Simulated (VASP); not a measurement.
# GaN in VASP: single point with PBE

Aim: the single point of GaN with PBE.

Program: VASP 6.6.1. These are calculated values, not measurements. Logs are shortened: lines on timing, memory, paths and dates and some standing lists are left out, and cuts for length are marked.

**1. The cell of the first run**

The cell holds a slab with vacuum, 2 atoms: a = 3.212 Å, b = 3.212 Å, c = 22.366 Å, α = 90.00°, β = 90.00°, γ = 120.00°.

**2. Single point, PBE**

INCAR reads:

```
SYSTEM = GaN
  ALGO = Normal
  DIPOL = 0.5 0.5 0.660
  EDIFF = 1E-6
  ENCUT = 520
  GGA = PE
  GGA_COMPAT = .False.
  IDIPOL = 3
  ISIF = 2
  ISMEAR = 0
  LASPH = .True.
  LCHARG = .False.
  LDIPOL = .True.
  LREAL = .False.
  LWAVE = .False.
  NBANDS = 16
  NELM = 120
  NELMDL = -8
  PREC = Accurate
  SIGMA = 0.04
```

KPOINTS reads:

```
k-points
0
Gamma
  12 12 1
  0 0 0
```

POSCAR reads:

```
GaN
1.0
    3.2119316518      0.0000000000      0.0000000000
   -1.6059658259      2.7816144056      0.0000000000
    0.0000000000      0.0000000000     22.3656018984
Ga N
1 1
Direct
    1.0000000000      0.0000000000      0.6574716010
    0.3333333333      0.6666666667      0.6626533439
```

Potentials or basis: VASP PAW PBE potentials, release 64 (Ga_d, N).

Run with:

```bash
> cat potpaw_PBE.64/Ga_d/POTCAR potpaw_PBE.64/N/POTCAR > POTCAR
> mpirun -np 1 vasp_std > vasp.out
```

OUTCAR:

```text
SYSTEM = GaN
   EDIFF = 1E-6
   ENCUT = 520
   GGA = PE
   ISIF = 2
   ISMEAR = 0
   LASPH = .True.
   LREAL = .False.
   NELM = 120
   NELMDL = -8
   PREC = Accurate

 ion  position               nearest neighbor table
   1  0.000  0.000  0.657-   2 1.86   2 1.86   2 1.86
   2  0.333  0.667  0.663-   1 1.86   1 1.86   1 1.86

  LATTYP: Found a hexagonal cell.
 ALAT       =     3.2119316518
 C/A-ratio  =     6.9632869946

  Lattice vectors:

 A1 = (   3.2119316518,   0.0000000000,   0.0000000000)
 A2 = (  -1.6059658259,   2.7816144056,   0.0000000000)
 A3 = (   0.0000000000,   0.0000000000,  22.3656018984)

Analysis of symmetry for initial positions (statically):
=====================================================================
 Subroutine PRICEL returns:
 Original cell was already a primitive cell.

 Routine SETGRP: Setting up the symmetry group for a
 hexagonal supercell.

 Subroutine GETGRP returns: Found  6 space group operations
 (whereof  6 operations were pure point group operations)
 out of a pool of 24 trial point group operations.

The static configuration has the point symmetry C_3v.

Analysis of symmetry for dynamics (positions and initial velocities):
=====================================================================
 Subroutine PRICEL returns:
 Original cell was already a primitive cell.

 Routine SETGRP: Setting up the symmetry group for a
 hexagonal supercell.

 Subroutine GETGRP returns: Found  6 space group operations
 (whereof  6 operations were pure point group operations)
 out of a pool of 24 trial point group operations.

The dynamic configuration has the point symmetry C_3v.

 Subroutine INISYM returns: Found  6 space group operations
 (whereof  6 operations are pure point group operations),
 and found     1 'primitive' translations

----------------------------------------------------------------------------------------

                                     Primitive cell

  volume of cell :     199.8222

  direct lattice vectors                    reciprocal lattice vectors
     3.211931652  0.000000000  0.000000000     0.311339128  0.179751729  0.000000000
    -1.605965826  2.781614406  0.000000000     0.000000000  0.359503459  0.000000000
     0.000000000  0.000000000 22.365601898     0.000000000  0.000000000  0.044711517

  length of vectors
     3.211931652  3.211931652 22.365601898     0.359503459  0.359503459  0.044711517

  position of ions in fractional coordinates (direct lattice)
     0.000000000  0.000000000  0.657471601
     0.333333333  0.666666667  0.662653344

  ion indices of the primitive-cell ions
   primitive index   ion index
                 1           1
                 2           2

----------------------------------------------------------------------------------------

 KPOINTS: k-points

Automatic generation of k-mesh.
 Grid dimensions read from file:
 generate k-points for:   12   12    1

 Generating k-lattice:

  Cartesian coordinates                     Fractional coordinates (reciprocal lattice)
     0.025944927  0.014979311  0.000000000     0.083333333  0.000000000  0.000000000
     0.000000000  0.029958622  0.000000000     0.000000000  0.083333333  0.000000000
     0.000000000  0.000000000  0.044711517     0.000000000  0.000000000  1.000000000

  Length of vectors
     0.029958622  0.029958622  0.044711517

  Shift w.r.t. Gamma in fractional coordinates (k-lattice)
     0.000000000  0.000000000  0.000000000

 Subroutine IBZKPT returns following result:
 ===========================================

 Found     19 irreducible k-points:

 Following reciprocal coordinates:
            Coordinates               Weight
  0.000000  0.000000  0.000000      1.000000
  0.083333 -0.000000  0.000000      6.000000
  0.166667 -0.000000  0.000000      6.000000
  0.250000 -0.000000  0.000000      6.000000
  0.333333 -0.000000  0.000000      6.000000
  0.416667 -0.000000  0.000000      6.000000
[... 11 lines left out ...]
  0.333333  0.250000  0.000000     12.000000
  0.333333  0.333333  0.000000      2.000000
   k-points           NKPTS =     19   k-points in BZ     NKDIM =     19   number of bands    NBANDS=     16
   number of dos      NEDOS =    301   number of ions     NIONS =      2
   total plane-waves  NPLWV =  96768
   dimension x,y,z NGX =    24 NGY =   24 NGZ =  168
   dimension x,y,z NGXF=    48 NGYF=   48 NGZF=  336
   ions per type =               1   1
   NGX,Y,Z   is equivalent  to a cutoff of  12.42, 12.42, 12.49 a.u.
   NGXF,Y,Z  is equivalent  to a cutoff of  24.84, 24.84, 24.98 a.u.
 SYSTEM =  GaN
   PREC   = accura    normal or accurate (medium, high low for compatibility)
   ISTART =      0    job   : 0-new  1-cont  2-samecut
   ICHARG =      2    charge: 1-file 2-atom 10-const
   ISPIN  =      1    spin polarized calculation?
   LNONCOLLINEAR =      F non collinear calculations
   LSORBIT =      F    spin-orbit coupling
   LASPH  =      T    aspherical Exc in radial PAW
   ENCUT  =  520.0 eV  38.22 Ry    6.18 a.u.   5.97  5.97 41.59*2*pi/ulx,y,z
   NELM   =    120;   NELMIN=  2; NELMDL= -8     # of ELM steps
   EDIFF  = 0.1E-05   stopping-criterion for ELM
   LREAL  =      F    real-space projection
   EDIFFG = 0.1E-04   stopping-criterion for IOM
   NSW    =      0    number of steps for IOM
   IBRION =     -1    ionic relax: 0-MD 1-quasi-New 2-CG
   NFREE  =      0    steps in history (QN), initial steepest desc. (CG)
   ISIF   =      2    stress and relaxation
   ISYM   =      2    0-nonsym 1-usesym 2-fastsym
   POTIM  = 0.5000    time-step for ionic-motion
   TEBEG  =    0.0;   TEEND  =   0.0 temperature during run
   PSTRESS=    0.0 pullay stress
   NELECT =      18.0000    total number of electrons
   NUPDOWN=      -1.0000    fix difference up-down
   EMIN   =  10.00;   EMAX   =-10.00  energy-range for DOS
   EFERMI =   0.00;   METHOD = LEGACY
   ISMEAR =     0;   SIGMA  =   0.04  broadening in eV -4-tet -1-fermi 0-gaus
   EFERMI_NEDOS =   21; number of points for ismear=-14 and -15
   IALGO  =     38    algorithm
   IMIX   =      4    mixing-type and parameters
     AMIX     =   0.40;   BMIX     =  1.00
     AMIX_MAG =   1.60;   BMIX_MAG =  1.00
  volume/ion in A,a.u.               =      99.91       674.23
  Fermi-wavevector in a.u.,A,eV,Ry     =   0.733868  1.386809  7.327577  0.538562
  Thomas-Fermi vector in A             =   1.826681
   LORBIT       =      0    0 simple, 1 ext, 2 COOP (PROOUT), +10 PAW based schemes
   GGA     = PE    functional components
   LHFCALC =     F    Hartree Fock is set to
   AEXX    =    0.0000 exact exchange contribution
   IVDW    =     0    specifies the selected vdW correction
   LEPSILON=     F    determine dielectric tensor
   LRPA    =     F    only Hartree local field effects (RPA)
 non-spin polarized calculation
 Gauss-broadening in eV      SIGMA  =   0.04
  energy-cutoff  :      520.00
  volume of cell :      199.82
 maximum number of plane-waves:      5436
 NGX is ok and might be reduce to    24
   NGX = 11   NGY = 11   NGZ = 83

 number of electron      17.9999988 magnetization

 dipolmoment           0.000000      0.000000      0.033490 electrons x Angstroem

 Free energy of the ion-electron system (eV)
  ---------------------------------------------------
  ext. energy  EPLUGINS =         0.00000000
  ---------------------------------------------------
  free energy    TOTEN  =       -11.43098032 eV

  energy without entropy =      -11.43098032  energy(sigma->0) =      -11.43098032

 E-fermi :  -3.9465     XC(G=0):  -1.9743

 val. band max:       -4.1504185462   @ k =   0.3333   0.3333   0.0000
 cond. band min:      -2.0178351524   @ k =   0.0000   0.0000   0.0000
 fundamental gap:      2.1325833939
 Fermi energy:        -3.9464854159

 k-point     1 :       0.0000    0.0000    0.0000
  band No.  band energies     occupation
      1     -19.3761      2.00000
      2     -17.4983      2.00000
      3     -17.4983      2.00000
      4     -17.2654      2.00000
      5     -17.2654      2.00000
      6     -16.6059      2.00000
[... 8 lines left out ...]
     15       2.6969      0.00000
     16       3.1254      0.00000

 k-point     2 :       0.0833   -0.0000    0.0000
  band No.  band energies     occupation
      1     -19.3243      2.00000
      2     -17.5025      2.00000
      3     -17.4795      2.00000
      4     -17.2736      2.00000
      5     -17.2663      2.00000
      6     -16.5674      2.00000
[... 8 lines left out ...]
     15       2.8494      0.00000
     16       3.2010      0.00000

 k-point     3 :       0.1667   -0.0000    0.0000
  band No.  band energies     occupation
      1     -19.1872      2.00000
      2     -17.5074      2.00000
      3     -17.4280      2.00000
      4     -17.2957      2.00000
      5     -17.2684      2.00000
      6     -16.4466      2.00000
[... 8 lines left out ...]
     15       3.2746      0.00000
     16       3.4207      0.00000

 k-point     4 :       0.2500   -0.0000    0.0000
  band No.  band energies     occupation
      1     -19.0157      2.00000
      2     -17.4984      2.00000
      3     -17.3587      2.00000
      4     -17.3249      2.00000
      5     -17.2682      2.00000
      6     -16.2291      2.00000
[... 8 lines left out ...]
     15       3.7308      0.00000
     16       3.8989      0.00000

 k-point     5 :       0.3333   -0.0000    0.0000
  band No.  band energies     occupation
      1     -18.8707      2.00000
      2     -17.4723      2.00000
      3     -17.3525      2.00000
      4     -17.3067      2.00000
      5     -17.2483      2.00000
      6     -15.9130      2.00000
[... 8 lines left out ...]
     15       4.3337      0.00000
     16       4.5538      0.00000

 k-point     6 :       0.4167   -0.0000    0.0000
  band No.  band energies     occupation
      1     -18.7855      2.00000
      2     -17.4457      2.00000
      3     -17.3701      2.00000
      4     -17.2965      2.00000
      5     -17.2044      2.00000
      6     -15.5758      2.00000
[... 8 lines left out ...]
     15       5.2093      0.00000
     16       5.4382      0.00000

 k-point     7 :       0.5000   -0.0000    0.0000
  band No.  band energies     occupation
      1     -18.7591      2.00000
      2     -17.4358      2.00000
      3     -17.3751      2.00000
      4     -17.2957      2.00000
      5     -17.1849      2.00000
      6     -15.4170      2.00000
[... 8 lines left out ...]
     15       5.7787      0.00000
     16       5.9861      0.00000

 k-point     8 :       0.0833    0.0833    0.0000
  band No.  band energies     occupation
      1     -19.2298      2.00000
      2     -17.5085      2.00000
      3     -17.4431      2.00000
      4     -17.2884      2.00000
      5     -17.2682      2.00000
      6     -16.4875      2.00000
[... 8 lines left out ...]
     15       3.1464      0.00000
     16       3.3475      0.00000

 k-point     9 :       0.1667    0.0833    0.0000
  band No.  band energies     occupation
      1     -19.0752      2.00000
      2     -17.5096      2.00000
      3     -17.3806      2.00000
      4     -17.3130      2.00000
      5     -17.2702      2.00000
      6     -16.3160      2.00000
[... 8 lines left out ...]
     15       3.6134      0.00000
     16       3.7175      0.00000
[... 77 lines left out ...]
 k-point    14 :       0.2500    0.1667    0.0000
  band No.  band energies     occupation
      1     -18.8138      2.00000
      2     -17.4921      2.00000
      3     -17.3557      2.00000
      4     -17.3051      2.00000
      5     -17.2347      2.00000
      6     -15.7454      2.00000
[... 8 lines left out ...]
     15       4.6039      0.00000
     16       4.8279      0.00000

 k-point    15 :       0.3333    0.1667    0.0000
  band No.  band energies     occupation
      1     -18.7394      2.00000
      2     -17.4710      2.00000
      3     -17.3690      2.00000
      4     -17.3071      2.00000
      5     -17.2034      2.00000
      6     -15.4074      2.00000
[... 8 lines left out ...]
     15       5.4440      0.00000
     16       5.7090      0.00000

 k-point    16 :       0.4167    0.1667    0.0000
  band No.  band energies     occupation
      1     -18.7154      2.00000
      2     -17.4611      2.00000
      3     -17.3736      2.00000
      4     -17.3087      2.00000
      5     -17.1926      2.00000
      6     -15.2544      2.00000
[... 8 lines left out ...]
     15       6.1628      0.00000
     16       6.3911      0.00000

 k-point    17 :       0.2500    0.2500    0.0000
  band No.  band energies     occupation
      1     -18.7326      2.00000
      2     -17.4850      2.00000
      3     -17.3644      2.00000
      4     -17.3123      2.00000
      5     -17.2083      2.00000
      6     -15.4044      2.00000
[... 8 lines left out ...]
     15       5.2895      0.00000
     16       5.6163      0.00000

 k-point    18 :       0.3333    0.2500    0.0000
  band No.  band energies     occupation
      1     -18.6897      2.00000
      2     -17.4767      2.00000
      3     -17.3678      2.00000
      4     -17.3196      2.00000
      5     -17.1977      2.00000
      6     -15.1578      2.00000
[... 8 lines left out ...]
     15       6.2154      0.00000
     16       6.5266      0.00000

 k-point    19 :       0.3333    0.3333    0.0000
  band No.  band energies     occupation
      1     -18.6713      2.00000
      2     -17.4789      2.00000
      3     -17.3650      2.00000
      4     -17.3267      2.00000
      5     -17.1978      2.00000
      6     -15.0568      2.00000
[... 8 lines left out ...]
     15       7.1194      0.00000
     16       7.1752      0.00000

------------------------ aborting loop because EDIFF is reached ----------------------------------------

 vacuum level on the upper side and lower side of the slab       (xc-potential included)         0.325        -0.337

  FORCE on cell =-STRESS in cart. coord.  units (eV):
  Direction    XX          YY          ZZ          XY          YZ          ZX
  --------------------------------------------------------------------------------------
  -------------------------------------------------------------------------------------
  Total       -0.0983104     -0.0983104     -0.0600855      0.0000000      0.0000000     -0.0000000
  in kB       -0.7882542     -0.7882542     -0.4817664      0.0000000      0.0000000     -0.0000000
  external PRESSURE =      -0.6860916 kB  Pullay stress =       0.0000000 kB

 VOLUME and BASIS-vectors are now :
 -----------------------------------------------------------------------------
  energy-cutoff  :      520.00
  volume of cell :      199.82
      direct lattice vectors                 reciprocal lattice vectors
     3.211931652  0.000000000  0.000000000     0.311339128  0.179751729  0.000000000
    -1.605965826  2.781614406  0.000000000     0.000000000  0.359503459  0.000000000
     0.000000000  0.000000000 22.365601898     0.000000000  0.000000000  0.044711517

 POSITION                                       TOTAL-FORCE (eV/Angst)
 -----------------------------------------------------------------------------------
      0.00000      0.00000     14.70475         0.000000      0.000000      0.411164
     -0.00000      1.85441     14.82064         0.000000      0.000000     -0.411164
 -----------------------------------------------------------------------------------
    total drift:                                0.000003      0.000000     -0.000405

  FREE ENERGIE OF THE ION-ELECTRON SYSTEM (eV)
  ---------------------------------------------------
  free  energy   TOTEN  =       -11.4309803195 eV

  energy  without entropy=      -11.4309803195  energy(sigma->0) =      -11.43098032

 vacuum level on the upper side and lower side of the slab         1.510         0.831
```

Run time: 2.7 min. Hardware: 1 thread of AMD EPYC 7R43 (Zen 3), shared host; peak memory 0.26 GiB.

Results:

- Free energy: -11.4310 eV
- Largest force: 0.411 eV/Å
- Band gap on the k mesh: 2.13 eV (least direct gap 2.42 eV)

Forces on the atoms (eV/Å):
```
Ga   0.000  0.000  0.411
N    0.000  0.000 -0.411
```
